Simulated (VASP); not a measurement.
Input of a VASP 6.6.1 run:

The input INCAR:

```
SYSTEM = B17N16
  PREC = Accurate
  ENCUT = 520
  EDIFF = 1E-6
  ISMEAR = -1
  SIGMA = 0.05
  LREAL = Auto
  LASPH = .True.
  NELM = 150
  ALGO = Normal
  ISIF = 2
  LWAVE = .False.
  LCHARG = .True.
  ISPIN = 2
  MAGMOM = 0 0 0 0 0 0 0 0 0.06 0 0 0 0 0 0 0 0.18 0 0 0 0 0 0 0 0 0 0 0 0 0 0 0 0
  LORBIT = 11
  GGA = PS
  LELF = .True.
  LVHAR = .True.
  NBANDS = 92
```

Contents of KPOINTS:

```
Automatic mesh
0
Gamma
  1 1 1
  0 0 0
```

Contents of POSCAR:

```
B17N16
1.0
   10.0400000000      0.0000000000      0.0000000000
   -5.0200000000      8.6948950000      0.0000000000
    0.0000000000      0.0000000000     11.0000000000
B N
17 16
Direct
   -0.0001781483      0.0026628269      0.0870688182
    0.0005071848      0.2529797082      0.0843257273
    0.0001988363      0.5028861188      0.0860110909
   -0.0007967257      0.7522726841      0.0889206364
    0.2470745943      0.0015023758      0.0954541818
    0.2499904849      0.2528002926      0.0894727273
    0.2502708996      0.5028073369      0.0866576364
    0.2499246617      0.7519927498      0.0894795455
    0.5048472488      0.0014168084      0.1107425455
    0.5008589363      0.2544005419      0.0972827273
    0.5002991260      0.5028510408      0.0895653636
    0.5001196689      0.7519375450      0.0897550000
    0.7512935345      0.0033366705      0.0868093636
    0.7512230608      0.2526821773      0.0885713636
    0.7500164702      0.5027427013      0.0905023636
    0.7499211201      0.7528364632      0.0895765455
    0.4244358218      1.0035196515      0.2600271818
    0.1663637235      0.0860925865      0.0896928182
    0.1671756315      0.3362448885      0.0862173636
    0.1666254042      0.5858814856      0.0860892727
    0.1659206555      0.8355464902      0.0905984545
    0.4150314536      0.0853186841      0.1056477273
    0.4168843501      0.3358918078      0.0915805455
    0.4168910991      0.5855708436      0.0879403636
    0.4158866260      0.8338995468      0.0905152727
    0.6701923964      0.0875190557      0.0885749091
    0.6665524386      0.3356206142      0.0938940909
    0.6667614827      0.5859636028      0.0901400909
    0.6668902594      0.8361201602      0.0902728182
    0.9176681275      0.0863992032      0.0841197273
    0.9175301934      0.3366988331      0.0842399091
    0.9163572615      0.5858507780      0.0880729091
    0.9165151135      0.8359640916      0.0885450000
```

Potentials or basis: VASP PAW PBE potentials, release 64 (B, N).

The run is started by

```bash
$ cat potpaw_PBE.64/B/POTCAR potpaw_PBE.64/N/POTCAR > POTCAR
$ mpirun -np 1 vasp_gam > vasp.out
```

(1) What does it give for the largest force?

(2) Predict the site moments.

Answers

(1) 0.431 eV/Å.

(2) B +0.00, -0.00, +0.10, +0.01, +0.30 (each value once); N +0.00, -0.00, +0.03, +0.01 (each value once) μB.

Caveat: the k points lie up to 0.72 Å⁻¹ apart; the PAW data sets were made with another functional, which shifts forces and pressure a little.

Run time: the PBEsol single point behind this (33 atoms in its input) needed 7.4 min on one MPI rank of AMD EPYC 9R45 (Zen 5). The host was shared, so the time is rough.
